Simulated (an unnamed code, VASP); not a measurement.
HfN: VASP beside the unnamed code

Contents of INCAR:

```
SYSTEM = HfN
ALGO     = Normal         ! electronic algorithm
EDIFF    = 1E-6           ! SCF threshold, eV
ENCUT    = 520            ! plane-wave cutoff, eV
GGA      = CA             ! functional
ISIF     = 2              ! what is computed and relaxed
ISMEAR   = 0              ! smearing method
LASPH    = .True.         ! aspherical terms in the spheres
LCHARG   = .False.        ! write CHGCAR
LREAL    = .False.        ! projectors in reciprocal space
LWAVE    = .False.        ! write WAVECAR
NBANDS   = 23             ! bands
NELM     = 60             ! most SCF steps
PREC     = Accurate       ! precision mode
SIGMA    = 0.15           ! smearing width, eV
```

The input KPOINTS:

```
k-points
0
Gamma
  14 14 10
  0 0 0
```

File POSCAR:

```
HfN
1.0
    0.0000000000     -2.2339756809     -2.2339756809
    0.0000000000      2.2339756809     -2.2339756809
    4.4679513618      0.0000000000      0.0000000000
Hf N
2 2
Direct
    0.5100327557      0.4899672443      0.5000000000
   -0.0100327557      0.0100327557      0.0000000000
    0.5093403352      0.4906596648      0.0000000000
   -0.0093403352      0.0093403352      0.5000000000
```

Input for the unnamed code:

```yaml
crystal:
  lattice:
    - [0.0, -2.2339756809, -2.2339756809]
    - [0.0, 2.2339756809, -2.2339756809]
    - [4.4679513618, 0.0, 0.0]
  atoms:
    - { symbol: Hf, position: [0.5100327557, 0.4899672443, 0.5] }
    - { symbol: Hf, position: [-0.0100327557, 0.0100327557, 0.0] }
    - { symbol: "N", position: [0.5093403352, 0.4906596648, 0.0] }
    - { symbol: "N", position: [-0.0093403352, 0.0093403352, 0.5] }
basis:
  ecutwfc: 520.0
kpoints:
  mp_grid: { grid: [14, 14, 10] }
hamiltonian:
  xc: lda
  pseudopotentials: { kind: paw, paw: { folder: soft_1 } }
scf:
  occupations: { method: gaussian, width: 0.15 }
output:
  forces: true
  stress: true
  eigenvalues: true
```

Change from the starting cell: mode 4 frozen in at -0.042 Å and mode 11 at -0.065 Å (largest displacements).

Alike in both runs: task single point; functional LDA; k mesh 14 × 14 × 10; occupations gaussian, width 0.15 eV; no spin polarisation.

|  | VASP | unnamed code |
| --- | --- | --- |
| version | VASP 6.6.1 | unnamed code |
| potentials or method | VASP PAW LDA potentials, release 64 (Hf_pv, N), cutoff 520 eV | scalar-relativistic, plane waves, PAW |
| valence electrons in the cell | 30 | 62 |

```csv
,VASP,unnamed code,unnamed code less VASP
gap on the k mesh at the Fermi level (eV),none,none,-
pressure (GPa),0.1,1.2,+1.18
"traceless stress, the component that is largest in VASP (GPa)",2.42,2.42,-0.002
rms of the force components (eV/Å),0.596,0.596,+0.0001
```

LDA's correlation is that of Perdew and Zunger in VASP and of Perdew and Wang (1992) in the unnamed code. Atom by atom the forces differ by 0.001 eV/Å (rms over components). A gap of «none» marks a metal or a gap that the smearing closes. VASP's potentials hold 30 valence electrons a cell and the unnamed code's 62, so a difference there can come from the potentials and not from the codes.

Spin-orbit coupling is off throughout.

Run times:

|  | VASP | unnamed code |
| --- | --- | --- |
| wall time | not given | 37 s |
| run on | 1 core | 2 threads |
| processor | Intel Xeon Platinum 8259CL (Skylake/Cascade Lake) | Arm Neoverse N1 |
| launch command | `mpirun -np 1 vasp_std > vasp.out` | `dft run input.yaml --threads 2 --pin off --max-ram 4096MiB --backend cpu --events-out ev --progress --plain --runs-dir out` |

Each time is that of a single run on a shared host, so it is rough. A run may also have computed things that aren't shown. The unnamed code was a development build. These times show the scale of the cost.
